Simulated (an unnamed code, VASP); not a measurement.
# KCl: VASP beside the unnamed code

File INCAR:

```
SYSTEM = KCl
PREC = Accurate
ENCUT = 500
EDIFF = 1E-6
ISMEAR = 0
SIGMA = 0.1
LREAL = .False.
LASPH = .True.
NELM = 120
ALGO = Normal
ISIF = 2
LWAVE = .False.
LCHARG = .False.
GGA = PE
NBANDS = 15
GGA_COMPAT = .False.
```

File KPOINTS:

```
regular mesh
0
Gamma
  6 6 6
  0 0 0
```

Contents of POSCAR:

```
KCl
1.0
    0.0000000000      3.1890087349      3.1890087349
    3.1890087349      0.0000000000      3.1890087349
    3.1890087349      3.1890087349      0.0000000000
K Cl
1 1
Direct
    0.0000000000      0.0000000000      0.0000000000
    0.5000000000      0.5000000000      0.5000000000
```

Input for the unnamed code:

```yaml
crystal:
  lattice:
    - [0.0, 3.1890087349, 3.1890087349]
    - [3.1890087349, 0.0, 3.1890087349]
    - [3.1890087349, 3.1890087349, 0.0]
  atoms:
    - { symbol: K, position: [0.0, 0.0, 0.0] }
    - { symbol: Cl, position: [0.5, 0.5, 0.5] }
basis:
  ecutwfc: 420
kpoints:
  mp_grid: { grid: [6, 6, 6] }
hamiltonian:
  xc: pbe
scf:
  occupations: { method: gaussian, width: 0.1 }
output:
  forces: true
  stress: true
  eigenvalues: true
```

Alike in both runs: task single point; functional PBE; k mesh 6 × 6 × 6; occupations gaussian, width 0.1 eV; no spin polarisation.

```csv
,VASP,unnamed code
version,VASP 6.6.1,unnamed code
potentials or method,"VASP PAW PBE potentials, release 64 (K_sv, Cl), cutoff 500 eV","scalar-relativistic, plane waves, PAW"
valence electrons in the cell,16,16
```

|  | VASP | unnamed code | unnamed code less VASP |
| --- | --- | --- | --- |
| gap on the k mesh at the Fermi level (eV) | 5.05 | 5.05 | +0.002 |
| least direct gap on the mesh (eV) | 5.05 | 5.05 | +0.002 |
| pressure (GPa) | 0.0 | 0.0 | -0.01 |

Cost of the runs:

|  | VASP | unnamed code |
| --- | --- | --- |
| wall time | not given | 0.53 s |
| run on | 1 core | 1 thread |
| processor | Intel Xeon 8259CL | not recorded |
| launch command | `mpirun -np 1 vasp_std > vasp.out` | `dft run input.yaml --threads 1 --pin off --max-ram 1331MiB --backend cpu --events-out ev --progress --plain --runs-dir out` |

Each time is that of a single run on a host shared with other jobs, which can slow it. A run may also have computed things that aren't shown. The unnamed code was a development build. These times show the scale of the cost.
